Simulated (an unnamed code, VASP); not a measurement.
Zr2TiC3 in VASP and in the unnamed code

```
Zr Ti C
1.0
     3.25888    0.00055    0.00001
    -1.62896    2.82168    0.00003
    -0.00009    0.00092   15.81061
Zr Ti C
4 2 6
Direct
  0.66670 0.33334 0.08679
  0.66663 0.33329 0.58679
  0.33333 0.66672 0.41322
  0.33335 0.66667 0.91321
  0.00002 0.00005 0.25000
  0.99997 0.99989 0.74999
  0.66666 0.33333 0.32649
  0.66670 0.33335 0.82648
  0.00002 0.99999 0.00000
  0.99998 0.00000 0.50000
  0.33334 0.66667 0.17352
  0.33332 0.66670 0.67351
```

Change from the starting cell: cell x2, atoms moved at random (sigma 0.05 Å) and cell strained at random (1.5 %), then relaxed without symmetry.

Alike in both runs: functional PBE; k mesh 6 × 6 × 2; occupations gaussian, width 0.2 eV; no spin polarisation.

The unnamed code relaxed the structure, and its values are those at the end. VASP's run is a single point on that final structure, the one shown.

|  | VASP | unnamed code |
| --- | --- | --- |
| version | VASP 6.6.1 | unnamed code |
| potentials or method | VASP PAW PBE potentials, release 64 (Zr_sv, Ti_sv, C) | scalar-relativistic, plane waves, PAW |
| plane-wave cutoff (eV) | 520 | 420 |
| valence electrons in the cell | 96 | 96 |

The unnamed code gave:

* gap on the k mesh at the Fermi level (eV): none
* pressure (GPa): -0.1

Task: What did VASP give for the same quantities?

Result: gap on the k mesh at the Fermi level (eV): none; pressure (GPa): 0.2.

A gap of «none» marks a metal or a gap that the smearing closes.

The k mesh is coarse, so the values compare programs but aren't converged.

How long it took:

|  | VASP | unnamed code |
| --- | --- | --- |
| wall time | not given | 81 s |
| run on | 1 core | 1 thread |
| processor | Intel Xeon Platinum 8375C (Ice Lake) | Intel Xeon 6975P-C (Granite Rapids) |
| launch command | `mpirun -np 1 vasp_std > vasp.out` | `dft run input.yaml --threads 1 --pin off --max-ram 2560MiB --backend cpu --events-out ev --progress --plain --runs-dir out` |

Each time is that of a single run on a host shared with other jobs, which can slow it. The unnamed code's time covers its whole relaxation, of 5 steps. The unnamed code was a development build.
